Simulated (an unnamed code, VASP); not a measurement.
**ZrO2: VASP beside the unnamed code**

```
CELL_PARAMETERS angstrom
3.62082 0.00000 0.00000
0.00000 3.62082 0.00000
0.00000 0.00000 5.28315
ATOMIC_POSITIONS crystal
Zr 0.00000 0.00000 0.00000
Zr 0.50000 0.50000 0.50000
O 0.00000 0.50000 0.19281
O 0.00000 0.50000 0.69281
O 0.50000 0.00000 0.30719
O 0.50000 0.00000 0.80719
```

Alike in both runs: task single point; functional PBE; k mesh 6 × 6 × 4; occupations gaussian, width 0.05 eV; non-collinear spin, spin-orbit coupling; Hubbard terms Zr d U = 6.0 eV.

|  | VASP | unnamed code |
| --- | --- | --- |
| version | VASP 6.6.1 | unnamed code |
| potentials or method | VASP PAW PBE potentials, release 64 (Zr_sv, O) | plane waves, PAW |
| plane-wave cutoff (eV) | 600 | 420 |
| valence electrons in the cell | 48 | 48 |

```csv
,VASP,unnamed code,unnamed code less VASP
pressure (GPa),13.7,7.8,-5.91
"traceless stress, the component that is largest in VASP (GPa)",-3.27,-1.51,+1.758
rms of the force components (eV/Å),0.384,0.202,-0.1823
```

The programs project onto different local orbitals, so the same U acts differently, and such runs can settle in different states. Atom by atom the forces differ by 0.182 eV/Å (rms over components).

Cost of the runs:

- unnamed code: 15 s of wall time on 4 threads of an Arm Neoverse V2, started by `dft run input.yaml --threads 4 --pin off --max-ram 7168MiB --backend cpu --events-out ev --progress --plain --runs-dir out`.

Each time is that of a single run on a host shared with other jobs, which can slow it. A run may also have computed things that aren't shown. The unnamed code was a development build. These times show the scale of the cost.
